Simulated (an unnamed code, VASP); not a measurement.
# Cs: VASP beside the unnamed code

```
Cs
1.0
     8.74607    0.00000    0.00000
    -4.37304    7.57432    0.00000
     0.00000    0.00000    5.25671
Cs
3
Direct
  0.00000 0.00000 0.00000
  0.33333 0.66667 0.50000
  0.66667 0.33333 0.50000
```

Alike in both runs: task single point; functional RPBE; k mesh 5 × 5 × 7; occupations fermi-dirac, width 0.1 eV; no spin polarisation.

|  | VASP | unnamed code |
| --- | --- | --- |
| version | VASP 6.6.1 | unnamed code |
| potentials or method | VASP PAW PBE potentials, release 64 (Cs_sv) | plane waves (420 eV) with PAW, scalar-relativistic |
| plane-wave cutoff (eV) | 520 | 420 |
| valence electrons in the cell | 27 | 27 |

```tsv
	VASP	unnamed code	unnamed code less VASP
pressure (GPa)	0.3	0.3	+0.01
```

VASP's potentials were made for PBE, not for RPBE. The functional is the same, so the differences come from potentials, cutoffs and numerics.

Spin-orbit coupling is off throughout.

Run times:

- unnamed code: 3.5 s of wall time on 2 threads of an Intel Xeon 6975P-C (Granite Rapids).

Each run was timed once on a shared host, so it is rough. A run may also have computed things that aren't shown. The unnamed code was a development build.
